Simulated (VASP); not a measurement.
Runs of VASP 6.6.1 on Pb. The structure is that of space group Fm-3m (No. 225), or close to it. The cells are those of the table. 

```csv
task,cell,k mesh,gap on the mesh (eV),pressure (GPa)
single point,"a = 3.189 Å, angles 60.0°, 1 atom",15 × 15 × 15,none,22.3
single point,"a = 3.453 Å, angles 60.0°, 1 atom",14 × 14 × 14,none,(a)
relaxation of cell and atoms,"relaxed to 22 GPa from a = 3.187 Å, angles 60.0°, 1 atom",15 × 15 × 15,none,22.0
relaxation of cell and atoms,"relaxed to 22 GPa from a = 3.189 Å, angles 60.0°, 1 atom",15 × 15 × 15,none,22.0
```

Alike in all rows: level LDA; potentials or basis VASP PAW LDA potentials, release 64 (Pb_d); no spin polarisation; cutoff (eV) 500; smearing fermi-dirac 0.1 eV.

Question: Estimate the missing entries.

Answer: (a) 0.0.

Caveats: spin-orbit coupling is left out, which moves the levels of the heavy elements; the cell is relaxed towards a set pressure, so the run minimises the enthalpy, not the energy (at least some runs); the cell stands under pressure (at least some runs).

A k mesh can miss the band edges, and the runs leave out spin-orbit coupling on Pb.

A gap of «none» marks levels without a gap at the run's occupations.

Wall-clock times: LDA single point (2 runs), 24 to 37 s each; LDA cell relaxation (2 runs), 37 to 55 s each. They ran on one MPI rank of Intel Xeon (Emerald Rapids) or Intel Xeon 8481C. Launch command: `mpirun -np 1 vasp_std > vasp.out`. Each time covers all that its run computed. The hosts were shared with other jobs.
